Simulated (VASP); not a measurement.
# BiB in VASP: a series of runs, part 2 of 2

VASP 6.6.1.

## Step 4: Single point, PBE (uniaxial x strain +0.5%)

INCAR

```
SYSTEM = BiB
  PREC = Accurate
  ENCUT = 500
  EDIFF = 1E-6
  ISMEAR = -1
  SIGMA = 0.02
  LREAL = .FALSE.
  LASPH = .TRUE.
  NELM = 120
  ALGO = Normal
  ISIF = 2
  LWAVE = .FALSE.
  LCHARG = .FALSE.
  GGA = PE
  NBANDS = 16
  GGA_COMPAT = .FALSE.
```

KPOINTS

```
Automatic mesh
0
G
  8 8 8
  0 0 0
```

POSCAR

```
BiB
1.0
    0.0000000000      2.7448744696      2.7448744696
    2.7585988420      0.0000000000      2.7448744696
    2.7585988420      2.7448744696      0.0000000000
B Bi
1 1
Direct
    0.0000000000      0.0000000000      0.0000000000
    0.2500000000      0.2500000000      0.2500000000
```

The run is started by

```
cat potpaw_PBE.64/B/POTCAR potpaw_PBE.64/Bi_d/POTCAR > POTCAR
mpirun -np 1 vasp_std > vasp.out
```

It took 15 s on 1 thread of Intel Xeon 8481C, shared host; peak memory 0.18 GiB.

It converged, with:

```yaml
Free_energy: -8.9908 eV
Pressure: 0.8 GPa
Band_gap_on_the_k_mesh: 0.23 eV
```

Stress tensor (GPa, compression positive):
```
0.53 0.00 0.00
0.00 1.00 0.00
0.00 0.00 1.00
```

Levels at points of the mesh, in eV from the valence-band top:
```csv
k point,band 5,band 6,band 7,band 8,band 9,band 10,band 11,band 12,band 13,band 14
"(0.00, 0.00, 0.00)",-23.05,-14.11,-0.04,0.00,0.00,0.23,2.78,2.78,2.81,6.20
"(0.50, 0.00, 0.00)",-23.03,-12.06,-7.67,-1.63,-1.58,0.38,4.13,4.16,6.00,8.39
"(0.50, 0.50, 0.00)",-23.02,-11.13,-7.80,-3.47,-3.46,0.85,0.94,8.34,8.57,8.63
"(0.00, 0.50, 0.50)",-23.02,-11.16,-7.83,-3.43,-3.43,0.90,0.99,8.30,8.60,8.60
```

Caveat: the cell differs from its parent crystal (uniaxial x strain +0.5%); the structure was generated, so it needn't be the stable form of BiB; spin-orbit coupling is left out, which moves the levels of the heavy elements.

## Step 5: Single point, r2SCAN (uniaxial x strain +0.5%)

POSCAR is that of step 4.

INCAR.step1

```
ALGO = Normal
EDIFF = 1E-5
ENCUT = 550
GGA = PE
GGA_COMPAT = F
ISMEAR = 0
LASPH = T
LCHARG = F
LREAL = F
LWAVE = T
NBANDS = 16
NELM = 120
PREC = Accurate
SIGMA = 0.01
```

INCAR.step2

```
ALGO = Normal
EDIFF = 1E-6
ENCUT = 550
GGA_COMPAT = F
ISIF = 2
ISMEAR = 0
ISTART = 1
LASPH = T
LCHARG = T
LELF = T
LMIXTAU = T
LREAL = F
LVHAR = T
LWAVE = F
METAGGA = R2SCAN
NBANDS = 16
NELM = 120
PREC = Accurate
SIGMA = 0.01
```

KPOINTS

```
k-points
0
Gamma
  8 8 8
```

The run is started by

```
cat potpaw_PBE.64/B/POTCAR potpaw_PBE.64/Bi_d/POTCAR > POTCAR
cp INCAR.step1 INCAR
mpirun -np 1 vasp_std > vasp.out
cp INCAR.step2 INCAR
mpirun -np 1 vasp_std > vasp.out
```

It took 2.9 min on 1 thread of Intel Xeon 8481C, shared host; peak memory 0.19 GiB.

Results (log left out):

```
Free energy            : -64.3082 eV
Pressure               : -0.5 GPa
Band gap on the k mesh : 0.34 eV
```

Stress tensor (GPa, compression positive):
```
-0.79  0.00  0.00
 0.00 -0.29  0.00
 0.00  0.00 -0.29
```

Levels at points of the mesh, in eV from the valence-band top:
```
           k point  band 5  band 6  band 7  band 8  band 9  band 10  band 11  band 12  band 13  band 14
(0.00, 0.00, 0.00)  -23.77  -14.80   -0.04    0.00    0.00     0.34     2.90     2.90     2.93     6.73
(0.50, 0.00, 0.00)  -23.75  -12.61   -8.12   -1.75   -1.70     0.49     4.37     4.40     6.49     9.00
(0.50, 0.50, 0.00)  -23.74  -11.58   -8.34   -3.69   -3.68     0.98     1.11     9.00     9.19     9.25
(0.00, 0.50, 0.50)  -23.74  -11.61   -8.37   -3.65   -3.65     1.03     1.16     8.95     9.22     9.22
```

Caveat: the cell differs from its parent crystal (uniaxial x strain +0.5%); the structure was generated, so it needn't be the stable form of BiB; the PAW data sets were made with another functional, which shifts forces and pressure a little; spin-orbit coupling is left out, which moves the levels of the heavy elements. A k mesh can miss the band edges.

## Step 6: Single point, r2SCAN (epitaxial xy strain +0.5%)

POSCAR

```
BiB
1.0
    0.0000000000      2.7585988420      2.7363397299
    2.7585988420      0.0000000000      2.7363397299
    2.7585988420      2.7585988420      0.0000000000
B Bi
1 1
Direct
    0.0000000000      0.0000000000      0.0000000000
    0.2500000000      0.2500000000      0.2500000000
```

INCAR.step1

```
PREC     = Accurate       # precision mode
ENCUT    = 550            # plane-wave cutoff, eV
ISMEAR   = 0              # smearing method
SIGMA    = 0.01           # smearing width, eV
LREAL    = False          # projectors in reciprocal space
LASPH    = True           # aspherical terms in the spheres
NELM     = 120            # most SCF steps
NBANDS   = 16             # bands
GGA      = PE             # functional
ALGO     = Normal         # electronic algorithm
EDIFF    = 1E-5           # SCF threshold, eV
LWAVE    = True           # write WAVECAR
LCHARG   = False          # write CHGCAR
GGA_COMPAT= False
```

INCAR.step2

```
PREC     = Accurate       # precision mode
ENCUT    = 550            # plane-wave cutoff, eV
EDIFF    = 1E-6           # SCF threshold, eV
ISMEAR   = 0              # smearing method
SIGMA    = 0.01           # smearing width, eV
LREAL    = False          # projectors in reciprocal space
LASPH    = True           # aspherical terms in the spheres
NELM     = 120            # most SCF steps
ALGO     = Normal         # electronic algorithm
ISIF     = 2              # what is computed and relaxed
LWAVE    = False          # write WAVECAR
LCHARG   = False          # write CHGCAR
METAGGA  = R2SCAN         # meta-GGA
LMIXTAU  = True         
NBANDS   = 16             # bands
ISTART   = 1            
GGA_COMPAT= False
```

KPOINTS

```
Automatic mesh
0
Gamma
  8 8 8
```

Potentials or basis: VASP PAW PBE potentials, release 64 (B, Bi_d).

The run is started by

```
cat potpaw_PBE.64/B/POTCAR potpaw_PBE.64/Bi_d/POTCAR > POTCAR
cp INCAR.step1 INCAR
mpirun -np 1 vasp_std > vasp.out
cp INCAR.step2 INCAR
mpirun -np 1 vasp_std > vasp.out
```

It took 2.8 min on 1 thread of Intel Xeon 8481C, shared host; peak memory 0.19 GiB.

Results (log left out):

```
Free energy            : -64.3077 eV
Pressure               : -0.6 GPa
Band gap on the k mesh : 0.29 eV
```

Stress tensor (GPa, compression positive):
```
-0.87  0.00  0.00
 0.00 -0.87  0.00
 0.00  0.00 -0.07
```

Levels at points of the mesh, in eV from the valence-band top:
```
           k point  band 6  band 7  band 8  band 9  band 10  band 11  band 12  band 13
(0.00, 0.00, 0.00)  -14.82   -0.07   -0.07    0.00     0.29     2.84     2.89     2.89
(0.50, 0.00, 0.00)  -12.63   -8.14   -1.79   -1.71     0.45     4.32     4.37     6.46
(0.50, 0.50, 0.00)  -11.59   -8.34   -3.73   -3.73     0.92     1.04     8.99     9.18
(0.50, 0.00, 0.50)  -11.63   -8.39   -3.68   -3.67     0.99     1.12     8.92     9.12
```

Caveat: the cell differs from its parent crystal (epitaxial xy strain +0.5%); the structure was generated, so it needn't be the stable form of BiB; the PAW data sets were made with another functional, which shifts forces and pressure a little; spin-orbit coupling is left out, which moves the levels of the heavy elements. A k mesh can miss the band edges.

## Step 7: Single point, PBE (epitaxial 111 strain -3.0%)

INCAR

```
  PREC = Accurate
  ENCUT = 500
  EDIFF = 1E-6
  ISMEAR = -1
  SIGMA = 0.02
  LREAL = False
  LASPH = True
  NELM = 120
  ALGO = Normal
  ISIF = 2
  LWAVE = False
  LCHARG = False
  GGA = PE
  NBANDS = 16
  GGA_COMPAT = False
```

KPOINTS

```
regular mesh
0
Gamma
  8 8 8
```

POSCAR

```
BiB
1.0
    0.0708011414      2.7333293769      2.7333293769
    2.7333293769      0.0708011414      2.7333293769
    2.7333293769      2.7333293769      0.0708011414
B Bi
1 1
Direct
    0.0014845670      0.0014845670      0.0014845670
    0.2485154330      0.2485154330      0.2485154330
```

The run is started by

```
cat potpaw_PBE.64/B/POTCAR potpaw_PBE.64/Bi_d/POTCAR > POTCAR
mpirun -np 1 vasp_std > vasp.out
```

It took 32 s on 1 thread of Intel Xeon 8481C, shared host; peak memory 0.18 GiB.

It converged, with:

```yaml
Free_energy: -8.9215 eV
Pressure: 6.0 GPa
Largest_force: 0.014 eV/Å
Band_gap_on_the_k_mesh: 0.36 eV (least direct gap 0.46 eV)
```

Forces on the atoms (eV/Å):
```
B    0.008  0.008  0.008
Bi  -0.008 -0.008 -0.008
```

Stress tensor (GPa, compression positive):
```
 5.99 -2.28 -2.28
-2.28  5.99 -2.28
-2.28 -2.28  5.99
```

Levels at points of the mesh, in eV from the valence-band top:
| k point | band 6 | band 7 | band 8 | band 9 | band 10 | band 11 | band 12 | band 13 |
| --- | --- | --- | --- | --- | --- | --- | --- | --- |
| (0.00, 0.00, 0.00) | -14.67 | -0.32 | 0.00 | 0.00 | 0.46 | 2.58 | 2.95 | 2.95 |
| (0.50, 0.00, 0.00) | -12.35 | -8.09 | -1.95 | -1.79 | 0.36 | 4.03 | 4.17 | 5.90 |
| (0.50, 0.50, 0.00) | -11.42 | -8.18 | -3.94 | -3.60 | 0.56 | 1.05 | 8.27 | 8.89 |
| (0.50, 0.50, 0.50) | -12.64 | -8.15 | -1.58 | -1.58 | 0.92 | 4.36 | 4.36 | 6.00 |

Caveat: the cell differs from its parent crystal (epitaxial 111 strain -3.0%); the cell stands under pressure; the structure was generated, so it needn't be the stable form of BiB; spin-orbit coupling is left out, which moves the levels of the heavy elements. A k mesh can miss the band edges.

## Step 8: Overview

| level | cell | cutoff (eV) | smearing | gap on the mesh (eV) | pressure (GPa) |
| --- | --- | --- | --- | --- | --- |
| PBE | a = 3.862, b = 3.862, c = 3.882 Å, angles 59.8, 59.8, 60.3°, 2 atoms, atomic positions A | 500 | fermi-dirac 0.02 eV | 0.30 | 2.1 |
| r2SCAN | a = 3.882 Å, angles 60.0°, 2 atoms, atomic positions A | 550 | gaussian 0.01 eV | 0.39 | -0.1 |
| PBE | a = 3.882, b = 3.892, c = 3.892 Å, angles 59.8, 60.1, 60.1°, 2 atoms, atomic positions A | 500 | fermi-dirac 0.02 eV | 0.23 | 0.8 |
| r2SCAN | a = 3.882, b = 3.892, c = 3.892 Å, angles 59.8, 60.1, 60.1°, 2 atoms, atomic positions A | 550 | gaussian 0.01 eV | 0.34 | -0.5 |
| r2SCAN | a = 3.886, b = 3.886, c = 3.901 Å, angles 59.9, 59.9, 60.3°, 2 atoms, atomic positions A | 550 | gaussian 0.01 eV | 0.29 | -0.6 |
| PBE | a = 3.866 Å, angles 58.3°, 2 atoms, atomic positions B | 500 | fermi-dirac 0.02 eV | 0.36 | 6.0 |

Alike in all rows: task single point; potentials or basis VASP PAW PBE potentials, release 64 (B, Bi_d); no spin polarisation; k mesh 8 × 8 × 8.

Caveats: the structure was generated, so it needn't be the stable form of BiB; spin-orbit coupling is left out, which moves the levels of the heavy elements; the PAW data sets were made with another functional, which shifts forces and pressure a little (at least some runs); the cell stands under pressure (at least some runs).

Absolute energies hang on the potentials; compare differences alone.
